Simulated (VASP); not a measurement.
Here is a VASP 6.6.1 calculation.

The input INCAR:

```
SYSTEM = Mn
PREC     = Accurate       ! precision mode
ENCUT    = 520            ! plane-wave cutoff, eV
EDIFF    = 1E-6           ! SCF threshold, eV
ISMEAR   = -1             ! smearing method
SIGMA    = 0.06122561905347299 ! smearing width, eV
LREAL    = .False.        ! projectors in reciprocal space
LASPH    = .True.         ! aspherical terms in the spheres
NELM     = 100            ! most SCF steps
ALGO     = Normal         ! electronic algorithm
ISIF     = 2              ! what is computed and relaxed
LWAVE    = .False.        ! write WAVECAR
LCHARG   = .False.        ! write CHGCAR
GGA      = PE             ! functional
NBANDS   = 12             ! bands
```

File KPOINTS:

```
regular mesh
0
Gamma
  28 28 28
  0 0 0
```

The input POSCAR:

```
Mn
1.0
   -1.4102196118      1.4102196118      1.4102196118
    1.4102196118     -1.4102196118      1.4102196118
    1.4102196118      1.4102196118     -1.4102196118
Mn
1
Direct
    0.0000000000      0.0000000000      0.0000000000
```

Potentials or basis: VASP PAW PBE potentials, release 64 (Mn_pv).

Command:

```bash
$ cat potpaw_PBE.64/Mn_pv/POTCAR > POTCAR
$ mpirun -np 1 vasp_std > vasp.out
```

Task: Estimate the pressure.

Result: -10.2 GPa.

Caveat: the run has no spin polarisation. Spin polarisation is off, so any magnetic state and its effect on volume and gap are missing.

The PBE single point behind this took 23 s on one MPI rank of Intel Xeon 6975P-C (Granite Rapids). The host was shared with other jobs, which can slow a run.
